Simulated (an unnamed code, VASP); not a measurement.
Two plane-wave programs on Ta

```xyz
1
Lattice="-1.6277 1.6277 1.6277 1.6277 -1.6277 1.6277 1.6277 1.6277 -1.6277" Properties=species:S:1:pos:R:3 pbc="T T T"
Ta    0.0000    0.0000    0.0000
```

Alike in both runs: task single point; functional LDA; k mesh 14 × 14 × 14; occupations methfessel-paxton of order 1, width 0.2 eV; no spin polarisation.

|  | VASP | unnamed code |
| --- | --- | --- |
| version | VASP 6.6.1 | unnamed code |
| potentials or method | VASP PAW LDA potentials, release 64 (Ta_pv), cutoff 520 eV | plane waves (420 eV) with PAW, scalar-relativistic |
| valence electrons in the cell | 11 | 13 |

|  | VASP | unnamed code | unnamed code less VASP |
| --- | --- | --- | --- |
| pressure (GPa) | 0.9 | 0.0 | -0.90 |

LDA's correlation is that of Perdew and Zunger in VASP and of Perdew and Wang (1992) in the unnamed code. VASP's potentials hold 11 valence electrons a cell and the unnamed code's 13, so a difference there can come from the potentials and not from the codes.

Spin-orbit coupling is off throughout.

Cost of the runs:

|  | VASP | unnamed code |
| --- | --- | --- |
| wall time | not given | 0.74 s |
| run on | 1 core | 2 threads |
| processor | Intel Xeon 6975P-C | Arm Neoverse V1 |
| launch command | `mpirun -np 1 vasp_std > vasp.out` | `dft run input.yaml --threads 2 --pin off --max-ram 5120MiB --backend cpu --events-out ev --progress --plain --runs-dir out` |

Each time is that of a single run on a host shared with other jobs, which can slow it. A time includes anything else that the run computed. The unnamed code was a development build. These times show the scale of the cost.
